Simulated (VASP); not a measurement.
Write the native input for VASP 6.6.1 that does the following.

| Item | Value |
| --- | --- |
| Task | single point |
| Functional | PBE |
| Potentials or basis | VASP PAW PBE potentials, release 64 (Al, Co) |
| Cutoff | 520 eV |
| k mesh | 22 × 16 × 16 |
| Occupations | gaussian, width 0.15 eV |
| Spin | no spin polarisation |
| Dipole correction | no |
| Further INCAR settings | ALGO = Fast; EDIFF = 1e-06; NBANDS = 20 |

The structure of AlCo lies in POSCAR:

```
AlCo
1.0
   -2.8519023960      0.0000000000      0.0000000000
    0.0000000000      2.8519023960      2.8519023960
    0.0000000000      2.8519023960     -2.8519023960
Al Co
2 2
Direct
    0.0000000000      0.0332069935     -0.0332069935
    0.0000000000      0.4667930065      0.5332069935
    0.5000000000      0.5394473528      0.0394473528
    0.5000000000     -0.0394473528      0.4605526472
```

This cell differs from its parent crystal: atoms displaced along a vibrational mode.

One way to write it, as run:

INCAR

```
PREC     = Accurate       # precision mode
ENCUT    = 520            # plane-wave cutoff, eV
EDIFF    = 1E-6           # SCF threshold, eV
ISMEAR   = 0              # smearing method
SIGMA    = 0.15           # smearing width, eV
LREAL    = F              # projectors in reciprocal space
LASPH    = T              # aspherical terms in the spheres
NELM     = 60             # most SCF steps
ALGO     = Fast           # electronic algorithm
ISIF     = 2              # what is computed and relaxed
LWAVE    = F              # write WAVECAR
LCHARG   = F              # write CHGCAR
GGA      = PE             # functional
NBANDS   = 20             # bands
```

KPOINTS

```
regular mesh
0
Gamma
  22 16 16
```

Potentials or basis: VASP PAW PBE potentials, release 64 (Al, Co).

Launch:

```bash
$ cat potpaw_PBE.64/Al/POTCAR potpaw_PBE.64/Co/POTCAR > POTCAR
$ mpirun -np 1 vasp_std > vasp.out
```

Results of the run:

* Pressure: 4.0 GPa
* Largest force: 1.739 eV/Å
* Band gap on the k mesh: zero (bands 12 and 13 overlap by 0.91 eV)

Caveat: the cell differs from its parent crystal (atoms displaced along a vibrational mode); the stress differs along the axes, from -3 to 11 GPa; the run has no spin polarisation; forces of over 1 eV/Å act on the atoms, so gaps and moduli don't describe the material at rest.

Wall time 18 min on 1 thread of Oxide Virtual Turin-like Processor (shared host), peak memory 0.71 GiB.
